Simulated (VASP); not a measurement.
Write the native input for VASP 6.6.1 that does the following.

- Task: single point
- Functional: PBE
- Potentials or basis: VASP PAW PBE potentials, release 64 (Pt, S)
- Cutoff: 520 eV
- k mesh: 12 × 12 × 1
- Occupations: fermi-dirac, width 0.02 eV
- Spin: no spin polarisation
- Dipole correction: yes
- Further INCAR settings: ALGO = Normal; EDIFF = 1e-06; NBANDS = 18

The structure of PtS2 lies in POSCAR:

```
PtS2
1.0
    3.5380032266      0.0000000000      0.0000000000
   -1.7690016133      3.0640006729      0.0000000000
    0.0000000000      0.0000000000     29.6849614792
Pt S
1 2
Direct
    0.0000000000      0.0000000000      0.3031838194
    0.3333333333      0.6666666667      0.3449445073
    0.6666666667      0.3333333333      0.2614231315
```

One way to write it, as run:

INCAR

```
  ALGO = Normal
  DIPOL = 0.5 0.5 0.303
  EDIFF = 1E-6
  ENCUT = 520
  GGA = PE
  IDIPOL = 3
  ISIF = 2
  ISMEAR = -1
  LASPH = True
  LCHARG = False
  LDIPOL = True
  LREAL = False
  LWAVE = False
  NBANDS = 18
  NELM = 100
  PREC = Accurate
  SIGMA = 0.02
```

KPOINTS

```
k-points
0
Gamma
  12 12 1
```

Potentials or basis: VASP PAW PBE potentials, release 64 (Pt, S).

Command:

```sh
$ cat potpaw_PBE.64/Pt/POTCAR potpaw_PBE.64/S/POTCAR > POTCAR
$ mpirun -np 1 vasp_std > vasp.out
```

Results of the run:

```json
{
 "Largest force": "0.084 eV/Å",
 "Band gap on the k mesh": "1.83 eV, indirect (least direct gap 1.98 eV)"
}
```

Caveat: spin-orbit coupling is left out, which moves the levels of the heavy elements.

It took 100 s on 1 thread of AMD EPYC 9R45 96-Core Processor (Zen 5), on a shared host, peak memory 0.44 GiB.
